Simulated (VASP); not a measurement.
# PtSe2: single point with r2SCAN

The system is PtSe2, a slab with vacuum.

```
CELL_PARAMETERS angstrom
3.66576 0.00000 0.00000
-1.83288 3.17464 0.00000
0.00000 0.00000 30.06206
ATOMIC_POSITIONS crystal
Pt 0.00000 0.00000 0.29938
Se 0.33333 0.66667 0.34389
Se 0.66667 0.33333 0.25487
```

This cell differs from its parent crystal: strain -1.0%.

```yaml
Program: VASP 6.6.1
Task: single point
Functional: r2SCAN
Potentials_or_basis: VASP PAW PBE potentials, release 64 (Pt, Se)
Cutoff: 520 eV
k_mesh: 12 × 12 × 1
Occupations: gaussian, width 0.01 eV
Spin: no spin polarisation
```

The largest force is 0.015 eV/Å. The band gap on the k mesh is 1.56 eV, indirect (least direct gap 1.90 eV).

Forces in eV/Å, atoms in the order of the input:
```
Pt   0.000  0.000  0.000
Se   0.000  0.000  0.015
Se   0.000  0.000 -0.015
```

Levels at points of the mesh, in eV from the valence-band top:
```
           k point  band 8  band 9  band 10  band 11  band 12  band 13  band 14  band 15
(0.00, 0.00, 0.00)   -1.46   -0.79     0.00     0.00     3.16     3.16     5.24     5.79
(0.50, 0.00, 0.00)   -2.52   -2.11    -1.86    -1.64     2.63     2.87     5.05     6.71
```

Run time: 12 min on 1 thread of Intel(R) Xeon(R) Platinum 8259CL CPU @ 2.50GHz (Skylake/Cascade Lake) (shared host), peak memory 0.52 GiB.

Caveat: the cell differs from its parent crystal (strain -1.0%); the PAW data sets were made with another functional, which shifts forces and pressure a little; spin-orbit coupling is left out, which moves the levels of the heavy elements.
